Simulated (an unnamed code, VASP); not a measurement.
# ScS4: VASP beside the unnamed code

```
CELL_PARAMETERS angstrom
4.82312 0.00000 0.00000
-2.41156 4.17694 0.00000
0.00000 0.00000 5.28531
ATOMIC_POSITIONS crystal
Sc 0.00000 0.00000 0.50000
S 0.33333 0.66667 0.69718
S 0.66667 0.33333 0.69718
S 0.66667 0.33333 0.30282
S 0.33333 0.66667 0.30282
```

Alike in both runs: functional PBE; k mesh 12 × 12 × 8; occupations gaussian, width 0.1 eV; no spin polarisation.

The unnamed code relaxed the structure, and its values are those at the end. VASP's run is a single point on that final structure, the one shown.

|  | VASP | unnamed code |
| --- | --- | --- |
| version | VASP 6.6.1 | unnamed code |
| potentials or method | VASP PAW PBE potentials, release 64 (Sc_sv, S) | scalar-relativistic, plane waves, PAW |
| plane-wave cutoff (eV) | 520 | 420 |
| valence electrons in the cell | 35 | 35 |

```csv
,VASP,unnamed code,unnamed code less VASP
gap on the k mesh at the Fermi level (eV),none,none,-
pressure (GPa),-0.2,0.0,+0.25
rms of the force components (eV/Å),0.073,0.001,-0.0723
```

A gap of «none» marks a metal or a gap that the smearing closes. The functional is the same, so the differences come from potentials, cutoffs and numerics.

How long it took:

|  | VASP | unnamed code |
| --- | --- | --- |
| wall time | not given | 60 s |
| run on | 1 core | 1 thread |
| processor | virtual AMD Turin | AMD EPYC 7B13 (Zen 3) |
| launch command | `mpirun -np 1 vasp_std > vasp.out` | `dft run input.yaml --threads 1 --pin off --max-ram 2560MiB --backend cpu --events-out ev --progress --plain --runs-dir out` |

Each run was timed once on a host shared with other jobs, which can slow it. The unnamed code's time covers its whole relaxation, of 6 steps. The unnamed code was a development build. These times show the scale of the cost.
